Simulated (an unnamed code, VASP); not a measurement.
**Two plane-wave programs on Ca**

```xyz
1
Lattice="3.3668 0.0000 0.0000 0.0000 3.3668 0.0000 0.0000 0.0000 3.3668" Properties=species:S:1:pos:R:3 pbc="T T T"
Ca    0.0000    0.0000    0.0000
```

Alike in both runs: functional LDA; k mesh 12 × 12 × 12; occupations fermi-dirac, width 0.1 eV; no spin polarisation.

The unnamed code relaxed the structure, and its values are those at the end. VASP's run is a single point on that final structure, the one shown.

|  | VASP | unnamed code |
| --- | --- | --- |
| version | VASP 6.6.1 | unnamed code |
| potentials or method | VASP PAW LDA potentials, release 64 (Ca_sv), cutoff 520 eV | plane waves, PAW |
| valence electrons in the cell | 10 | 10 |

```csv
,VASP,unnamed code,unnamed code less VASP
pressure (GPa),0.0,0.0,+0.02
```

LDA's correlation is that of Perdew and Zunger in VASP and of Perdew and Wang (1992) in the unnamed code.

Run times:

- unnamed code: 9.8 s of wall time on 1 thread of an Arm Neoverse V2.

Each run was timed once on a shared host, so it is rough. The unnamed code's time covers its whole relaxation, of 11 steps. The unnamed code was a development build. These times show the scale of the cost.
